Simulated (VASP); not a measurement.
Input of a VASP 6.6.1 run:

The input POSCAR:

```
GaAs
1.0
   -0.0270148127      2.8344011337      2.8344011337
    2.8344011337     -0.0270148127      2.8344011337
    2.8344011337      2.8344011337     -0.0270148127
Ga As
1 1
Direct
   -0.0006033459     -0.0006033459     -0.0006033459
    0.2506033459      0.2506033459      0.2506033459
```

The input INCAR.step1:

```
SYSTEM = GaAs
PREC = Accurate ; ENCUT = 520
EDIFF = 1E-5 ; ISMEAR = 0
SIGMA = 0.01 ; LREAL = .FALSE.
LASPH = .TRUE. ; NELM = 80
ALGO = Normal ; ISIF = 2
LWAVE = .TRUE. ; LCHARG = .FALSE.
NBANDS = 16 ; GGA = PE
KPAR = 4
```

File INCAR.step2:

```
SYSTEM = GaAs
PREC = Accurate ; ENCUT = 520
EDIFF = 1E-6 ; ISMEAR = 0
SIGMA = 0.01 ; LREAL = .FALSE.
LASPH = .TRUE. ; NELM = 80
ALGO = Normal ; ISIF = 2
LWAVE = .FALSE. ; LCHARG = .FALSE.
GGA = PE ; LHFCALC = .TRUE.
HFSCREEN = 0.2079 ; PRECFOCK = Normal
NBANDS = 16 ; ISTART = 1
KPAR = 4
```

KPOINTS

```
Automatic mesh
0
G
  6 6 6
  0 0 0
```

Potentials or basis: VASP PAW PBE potentials, release 64 (Ga_d, As).

Run with:

```console
$ cat potpaw_PBE.64/Ga_d/POTCAR potpaw_PBE.64/As/POTCAR > POTCAR
$ cp INCAR.step1 INCAR
$ mpirun -np 4 vasp_std > vasp.out
$ cp INCAR.step2 INCAR
$ mpirun -np 4 vasp_std > vasp.out
```

(1) What does it give for the pressure?

(2) What does it give for the band gap on the k mesh?

Answers

(1) -0.6 GPa.

(2) 1.16 eV.

Caveat: the cell differs from its parent crystal (epitaxial 111 strain +1.0%); the PAW data sets were made with another functional, which shifts forces and pressure a little.

Timing: the HSE06 single point behind this (2 atoms in its input) took 19 min of wall time on 4 MPI ranks of Intel Xeon Platinum 8375C (Ice Lake). The host was shared, so the time is rough.
